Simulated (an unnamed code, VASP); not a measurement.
## Si2W: VASP beside the unnamed code

Contents of INCAR:

```
SYSTEM = Si2W
PREC = Accurate ; ENCUT = 520
EDIFF = 1E-7 ; ISMEAR = 0
SIGMA = 0.15 ; LREAL = .FALSE.
LASPH = .TRUE. ; NELM = 60
ALGO = Normal ; ISIF = 2
LWAVE = .FALSE. ; LCHARG = .FALSE.
GGA = PE ; NBANDS = 18
```

File KPOINTS:

```
Automatic mesh
0
G
  20 20 20
  0 0 0
```

File POSCAR:

```
Si2W
1.0
   -1.5902801931      1.5902801931      4.0514163294
    1.5902801931     -1.5902801931      4.0514163294
    1.5902801931      1.5902801931     -4.0514163294
Si W
2 1
Direct
    0.3345744057      0.3345744057      0.0000000000
    0.6654255943      0.6654255943      0.0000000000
    0.0000000000      0.0000000000      0.0000000000
```

Input for the unnamed code:

```yaml
crystal:
  lattice:
    - [-1.5902801931, 1.5902801931, 4.0514163294]
    - [1.5902801931, -1.5902801931, 4.0514163294]
    - [1.5902801931, 1.5902801931, -4.0514163294]
  atoms:
    - { symbol: Si, position: [0.3345744057, 0.3345744057, 0.0] }
    - { symbol: Si, position: [0.6654255943, 0.6654255943, 0.0] }
    - { symbol: W, position: [0.0, 0.0, 0.0] }
basis:
  ecutwfc: 420
kpoints:
  mp_grid: { grid: [20, 20, 20] }
hamiltonian:
  xc: pbe
scf:
  occupations: { method: gaussian, width: 0.15 }
output:
  forces: true
  stress: true
  eigenvalues: true
```

Change from the starting cell: strain -0.015 along x and y, +0.030 along z, atoms carried along.

Alike in both runs: task single point; functional PBE; k mesh 20 × 20 × 20; occupations gaussian, width 0.15 eV; no spin polarisation.

|  | VASP | unnamed code |
| --- | --- | --- |
| version | VASP 6.6.1 | unnamed code |
| potentials or method | VASP PAW PBE potentials, release 64 (Si, W_sv) | scalar-relativistic, plane waves, PAW |
| plane-wave cutoff (eV) | 520 | 420 |
| valence electrons in the cell | 22 | 22 |

VASP gave:

* gap on the k mesh at the Fermi level (eV): none
* pressure (GPa): -0.1
* traceless stress, the component that is largest in VASP (GPa): -11.06
* rms of the force components (eV/Å): 0.005

Task: What did the unnamed code give for the same quantities?

Result: gap on the k mesh at the Fermi level (eV): none; pressure (GPa): -0.2; traceless stress, the component that is largest in VASP (GPa): -11.00; rms of the force components (eV/Å): 0.007.

Atom by atom the forces differ by 0.002 eV/Å (rms over components). A gap of «none» marks a metal or a gap that the smearing closes.

Spin-orbit coupling is off throughout.

Time and hardware:

- unnamed code: 21 s of wall time on 2 threads of an Intel Xeon at 2.5 GHz (Skylake/Cascade Lake), started by `dft run input.yaml --threads 2 --pin off --max-ram 5120MiB --backend cpu --events-out ev --progress --plain --runs-dir out`.

Each time is that of a single run on a host shared with other jobs, which can slow it. A time includes anything else that the run computed. The unnamed code was a development build.
